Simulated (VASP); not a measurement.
## SrTiO3: single point with PBEsol

SrTiO3:

```
Sr O Ti
1.0
     4.01066    0.00000    0.00000
     0.00000    4.01066    0.00000
     0.00000    0.00000    3.82762
Sr O Ti
1 3 1
Direct
  0.00000 0.00000 0.00000
  0.50000 0.50000 0.00000
  0.00000 0.50000 0.50000
  0.50000 0.00000 0.50000
  0.50000 0.50000 0.50000
```

```
Program                : VASP 6.6.1
Task                   : single point
Functional             : PBEsol
Potentials or basis    : VASP PAW PBE potentials, release 64 (Sr_sv, O, Ti_sv)
Cutoff                 : 600 eV
k mesh                 : 8 × 8 × 8
Occupations            : gaussian, width 0.02 eV
Spin                   : no spin polarisation
Dipole correction      : no
Further INCAR settings : ALGO = Normal; EDIFF = 1e-06; NBANDS = 28
```

The pressure is -6.4 GPa. The band gap on the k mesh is 1.68 eV (least direct gap 2.04 eV).

Stress tensor (GPa, compression positive):
```
-9.85  0.00  0.00
 0.00 -9.85  0.00
 0.00  0.00  0.51
```

Levels at points of the mesh, in eV from the valence-band top:
```tsv
k point	band 18	band 19	band 20	band 21	band 22	band 23
(0.00, 0.00, 0.00)	-0.41	-0.41	-0.37	1.68	1.76	1.76
(0.50, 0.00, 0.00)	-1.94	-0.75	-0.73	1.90	3.45	3.46
(0.50, 0.50, 0.00)	-1.76	-1.75	-0.21	3.47	3.47	3.87
(0.00, 0.00, 0.50)	-1.96	-0.80	-0.80	1.88	3.89	3.89
(0.50, 0.00, 0.50)	-1.50	-1.50	-0.10	3.46	3.89	4.17
(0.50, 0.50, 0.50)	-0.09	0.00	0.00	4.09	4.36	4.36
```

Run time: 3 min on 1 thread of Intel Xeon 8481C, with other jobs on the host, peak memory 0.29 GiB.

Caveat: the stress differs along the axes, from -10 to 1 GPa; the PAW data sets were made with another functional, which shifts forces and pressure a little. A k mesh can miss the band edges.
